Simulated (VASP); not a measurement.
Set up this calculation in VASP 6.6.1, as the native input.

* Task: relaxation of cell and atoms
* Functional: PBEsol
* Potentials or basis: VASP PAW PBE potentials, release 64 (Na_pv)
* Cutoff: 600 eV
* k mesh: 8 × 8 × 3
* Occupations: fermi-dirac, width 0.05 eV
* Spin: no spin polarisation
* Target pressure: 10 GPa
* Dipole correction: no
* Further INCAR settings: ALGO = Normal; EDIFF = 1e-06; IBRION = 2; EDIFFG = -0.01; NSW = 60; ISIF = 3

The structure of Na lies in POSCAR:

```
Na
1.0
    3.7003831212      0.0000000000      0.0000000000
   -1.8501915606      3.2046257867      0.0000000000
    0.0000000000      0.0000000000     12.5373215400
Na
4
Direct
    0.6666666667      0.3333333333      0.7500000000
    0.0000000000      0.0000000000      0.5000000000
    0.3333333333      0.6666666667      0.2500000000
    0.0000000000      0.0000000000      0.0000000000
```

This isn't the form of Na at room conditions, which is bcc.

One way to write it, as run:

INCAR

```
SYSTEM = Na
ALGO = Normal
EDIFF = 1E-6
EDIFFG = -0.01
ENCUT = 600
GGA = PS
IBRION = 2
ISIF = 3
ISMEAR = -1
LASPH = .True.
LCHARG = .False.
LREAL = .False.
LWAVE = .False.
NELM = 80
NSW = 60
PREC = Accurate
PSTRESS = 100.0
SIGMA = 0.05
```

KPOINTS

```
k-points
0
Gamma
  8 8 3
  0 0 0
```

Potentials or basis: VASP PAW PBE potentials, release 64 (Na_pv).

Command:

```console
$ cat potpaw_PBE.64/Na_pv/POTCAR > POTCAR
$ mpirun -np 1 vasp_std > vasp.out
```

Results of the run:

```json
{
 "Relaxed volume": "22.03 Å³/atom",
 "Relaxed cell": "a = 3.168 Å, b = 3.168 Å, c = 10.134 Å, α = 90.00°, β = 90.00°, γ = 120.00°",
 "Space group after relaxing (to 0.1 Å)": "P6_3/mmc (No. 194)",
 "Energy change on relaxing (the run minimises the enthalpy)": "+293.1 meV/atom",
 "Ionic steps": "9",
 "Pressure after relaxing": "10.0 GPa",
 "Band gap on the k mesh": "zero (bands 14 and 15 overlap by 4.37 eV)"
}
```

Caveat: the cell is relaxed towards a set pressure, so the run minimises the enthalpy, not the energy; the volume moved by over 15 % at a fixed basis, so the end points are rough; the PAW data sets were made with another functional, which shifts forces and pressure a little.

It took 9.7 min on 1 thread of Intel Xeon 8259CL (shared host), peak memory 0.27 GiB.
